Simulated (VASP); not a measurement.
A run of VASP 6.6.1 is set up as follows.

The input INCAR:

```
SYSTEM = SiF
ALGO = Normal
DIPOL = 0.5 0.5 0.500
EDIFF = 1E-6
ENCUT = 520
GGA = PE
GGA_COMPAT = .FALSE.
IDIPOL = 3
ISIF = 2
ISMEAR = 0
IVDW = 12
LASPH = .TRUE.
LCHARG = .TRUE.
LDIPOL = .TRUE.
LELF = .TRUE.
LREAL = .FALSE.
LVACPOTAV = .TRUE.
LVHAR = .TRUE.
LWAVE = .FALSE.
NBANDS = 19
NELM = 120
NELMDL = -8
PREC = Accurate
SIGMA = 0.02
```

KPOINTS

```
k-points
0
G
  9 9 1
  0 0 0
```

File POSCAR:

```
SiF
1.0
    3.9389136394      0.0000000000      0.0000000000
   -1.9694568197      3.4111992750      0.0000000000
    0.0000000000      0.0000000000     32.0000000000
Si F
2 2
Direct
    0.3333333333      0.6666666667      0.5110507894
    0.6666666667      0.3333333333      0.4889492106
    0.3333333333      0.6666666667      0.5618811529
    0.6666666667      0.3333333333      0.4381188471
```

Potentials or basis: VASP PAW PBE potentials, release 64 (Si, F).

Command:

```bash
$ cat potpaw_PBE.64/Si/POTCAR potpaw_PBE.64/F/POTCAR > POTCAR
$ mpirun -np 1 vasp_std > vasp.out
```

Q: Estimate the dispersion energy per atom.

A: -0.093 eV.

Q: Predict the ionisation potential of the upper face.

A: 6.49 eV.

Q: Predict the band gap on the k mesh.

A: 0.65 eV.

Forces on the atoms (eV/Å):
```
Si   0.000  0.000 -0.194
Si   0.000  0.000  0.194
F    0.000  0.000  0.202
F    0.000  0.000 -0.202
```

The PBE+D3(BJ) single point behind this (4 atoms in its input) took 3 min of wall time on one MPI rank of Intel Xeon 8481C. The host was shared with other jobs, which can slow a run.
